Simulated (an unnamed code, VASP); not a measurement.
**AlGa3N4: VASP beside the unnamed code**

```
Al Ga N
1.0
     3.93713   -0.03719    0.13019
    -0.03719    4.15680    0.08651
     0.13019    0.08651    4.24343
Al Ga N
1 3 4
Direct
  0.02789 0.06357 0.01455
  0.52967 0.59803 0.06736
  0.49421 0.06517 0.46421
  0.93236 0.38946 0.43081
  0.78317 0.76901 0.18513
  0.72373 0.16583 0.64981
  0.31935 0.71444 0.81137
  0.18962 0.23450 0.37677
```

Change from the starting cell: all atoms moved at random (sigma 0.3 Å a component), cell strained at random (sigma 0.05).

Alike in both runs: task single point; functional PBEsol; k mesh 6 × 6 × 6; occupations gaussian, width 0.05 eV; no spin polarisation.

|  | VASP | unnamed code |
| --- | --- | --- |
| version | VASP 6.6.1 | unnamed code |
| potentials or method | VASP PAW PBE potentials, release 64 (Al, Ga_d, N) | scalar-relativistic, plane waves, PAW |
| plane-wave cutoff (eV) | 520 | 420 |
| valence electrons in the cell | 62 | 62 |

```csv
,VASP,unnamed code,unnamed code less VASP
gap on the k mesh at the Fermi level (eV),0.17,0.23,+0.059
least direct gap on the mesh (eV),0.64,0.68,+0.034
pressure (GPa),257.1,253.8,-3.27
"traceless stress, the component that is largest in VASP (GPa)",159.04,155.72,-3.325
rms of the force components (eV/Å),23.620,22.848,-0.7723
```

VASP's potentials were made for PBE, not for PBEsol. Atom by atom the forces differ by 1.120 eV/Å (rms over components). Both programs put the cell under a high pressure, so it lies far from rest at this level.

Noted on VASP's run: the cell as given lies far from equilibrium.

Run times:

- unnamed code: 39 s of wall time on 2 threads of an Intel Xeon at 2.5 GHz (Skylake/Cascade Lake), started by `dft run input.yaml --threads 2 --pin off --max-ram 5120MiB --backend cpu --events-out ev --progress --plain --runs-dir out`.

Each time is that of a single run on a host shared with other jobs, which can slow it. A run may also have computed things that aren't shown. The unnamed code was a development build.
